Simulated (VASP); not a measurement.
Here is a VASP 6.6.1 calculation.

The input INCAR:

```
PREC = Accurate ; ENCUT = 600
EDIFF = 1E-7 ; ISMEAR = 0
SIGMA = 0.1 ; LREAL = False
LASPH = True ; NELM = 100
ALGO = Normal ; ISIF = 3
LWAVE = False ; LCHARG = False
GGA = PE ; IBRION = 2
NSW = 90 ; EDIFFG = -0.04
```

Contents of KPOINTS:

```
Automatic mesh
0
Gamma
  4 4 4
```

Contents of POSCAR:

```
Cs
1.0
    4.4129918800      0.0000000000      0.0000000000
    0.0000000000      4.4129918800      0.0000000000
    0.0000000000      0.0000000000      7.3771814700
Cs
1
Direct
    0.5000000000      0.5000000000      0.0000000000
```

Potentials or basis: VASP PAW PBE potentials, release 64 (Cs_sv).

Command:

```console
$ cat potpaw_PBE.64/Cs_sv/POTCAR > POTCAR
$ mpirun -np 1 vasp_std > vasp.out
```

(1) Predict the space group after relaxing (to 0.1 Å).

(2) Predict the relaxed volume.

(3) Predict the relaxed cell.

## Answers

(1) Pm-3m (No. 221).

(2) 130.77 Å³/atom.

(3) a = 5.097 Å, b = 5.097 Å, c = 5.034 Å, α = 90.00°, β = 90.00°, γ = 90.00°.

Caveat: a cell axis changed by over 15 % at a fixed basis, so the end point is rough.

Time and hardware: the PBE cell relaxation behind this took 2.4 min on one MPI rank of Intel Xeon 8259CL. The host was shared, so the time is rough.
